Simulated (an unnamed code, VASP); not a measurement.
# One calculation of Sc2S, two programs

```
S Sc
1.0
     1.78141   -1.02850    5.63532
     0.00000    2.05699    5.63532
    -1.78141   -1.02850    5.63532
S Sc
1 2
Direct
  0.00000 0.00000 0.00000
  0.24577 0.24577 0.24577
  0.75423 0.75423 0.75423
```

Alike in both runs: functional PBE; k mesh 12 × 12 × 12; occupations fermi-dirac, width 0.05 eV; no spin polarisation.

The unnamed code relaxed the structure, and its values are those at the end. VASP's run is a single point on that final structure, the one shown.

```csv
,VASP,unnamed code
version,VASP 6.6.1,unnamed code
potentials or method,"VASP PAW PBE potentials, release 64 (S, Sc_sv), cutoff 520 eV","all-electron LAPW, scalar-relativistic"
```

```tsv
	VASP	unnamed code	unnamed code less VASP
pressure (GPa)	0.2	0.0	-0.17
rms of the force components (eV/Å)	0.015	0.000	-0.0141
```

The unnamed code ran all-electron here, and VASP with PAW potentials.

Run times:

- unnamed code: 155 s of wall time on 1 thread of an Intel Xeon Platinum 8375C (Ice Lake), started by `dft run input.yaml --threads 1 --pin off --max-ram 3072MiB --backend cpu --events-out ev --progress --plain --runs-dir out`.

Each run was timed once on a shared host, so it is rough. The unnamed code's time covers its whole relaxation, of 4 steps. The unnamed code was a development build. These times show the scale of the cost.
